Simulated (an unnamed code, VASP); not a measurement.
BP in VASP and in the unnamed code

```
B P
1.0
    -3.23618    3.76582    2.63730
     3.23618   -3.76582    2.63730
     3.23618    3.76582   -2.63730
B P
6 6
Cartesian
  2.5631 2.5977 0.0000
  2.5631 -2.5977 2.6373
  0.6731 6.3635 0.0000
  0.6731 1.1681 2.6373
  0.0000 3.7658 1.3186
  3.2362 0.0000 1.3186
  0.6731 2.5977 0.0000
  3.9093 1.1681 0.0000
  0.0000 0.0000 1.3186
  0.0000 0.0000 3.9559
  -0.6731 2.5977 2.6373
  2.5631 1.1681 2.6373
```

Alike in both runs: task relaxation of cell and atoms; functional PBE; k mesh 4 × 4 × 4; occupations gaussian, width 0.1 eV; no spin polarisation.

|  | VASP | unnamed code |
| --- | --- | --- |
| version | VASP 6.6.1 | unnamed code |
| potentials or method | VASP PAW PBE potentials, release 64 (B, P), cutoff 600 eV | scalar-relativistic, plane waves, PAW |
| valence electrons in the cell | 48 | 48 |

```tsv
	VASP	unnamed code	unnamed code less VASP
gap on the k mesh at the Fermi level, each at its own relaxed structure (eV)	none	none	-
relaxed volume (Å³/atom)	12.34	12.35	+0.017
relaxed cell length with the largest relative difference (Å)	5.835	5.838	+0.0026
```

A gap of «none» marks a metal or a gap that the smearing closes.

The k mesh is coarse, so the values compare programs but aren't converged. Noted on VASP's run: the volume moved by over 15 %.

Time and hardware:

- unnamed code: 63 s of wall time on 1 thread of an Arm Neoverse V1, started by `dft run input.yaml --threads 1 --pin off --max-ram 2560MiB --backend cpu --events-out ev --progress --plain --runs-dir out`.

Each run was timed once on a host shared with other jobs, which can slow it. The unnamed code's time covers its whole relaxation, of 9 steps. The unnamed code was a development build. These times show the scale of the cost.
